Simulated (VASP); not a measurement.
**MgO: single point with r2SCAN+rVV10**

**Measured values to compare with.**

“Electronic structure of alkaline earth and post-transition metal oxides”, 2009, arxiv:0908.1581 quotes, for a bulk crystal of MgO: band gap 7.83 eV.

MgO:

```
Mg O
1.0
     0.00000    2.10217    2.10217
     2.10217    0.00000    2.10217
     2.10217    2.10217    0.00000
Mg O
1 1
Cartesian
  0.0000 0.0000 0.0000
  2.1022 2.1022 2.1022
```

- Program: VASP 6.6.1
- Task: single point
- Functional: r2SCAN
- Dispersion: rVV10
- Potentials or basis: VASP PAW PBE potentials, release 64 (Mg_sv, O)
- Cutoff: 920 eV
- k mesh: 8 × 8 × 8
- Occupations: gaussian, width 0.01 eV
- Spin: no spin polarisation
- Dipole correction: no
- Further INCAR settings: ALGO = Normal; EDIFF = 1e-06; NBANDS = 15

The pressure is -0.6 GPa. The band gap on the k mesh is 5.66 eV.

Levels at points of the mesh, in eV from the valence-band top:
```csv
k point,band 5,band 6,band 7,band 8,band 9,band 10,band 11,band 12
"(0.00, 0.00, 0.00)",-18.22,0.00,0.00,0.00,5.66,16.85,16.85,16.85
"(0.50, 0.00, 0.00)",-16.92,-4.64,-0.68,-0.68,8.82,13.87,17.53,17.53
"(0.50, 0.50, 0.00)",-16.71,-4.11,-1.38,-1.38,10.00,11.18,14.34,20.51
```

Wall time 93 s on 1 thread of Intel(R) Xeon(R) 6975P-C (Granite Rapids), with other jobs on the host, peak memory 0.28 GiB.

A measured gap of MgO is 7.83 eV (quoted in “Electronic structure of alkaline earth and post-transition metal oxides”, 2009, arxiv:0908.1581); the calculated 5.66 eV misses it by -2.17 eV. The value is that of r2SCAN+rVV10, without temperature or zero-point motion.

Caveat: the PAW data sets were made with another functional, which shifts forces and pressure a little.
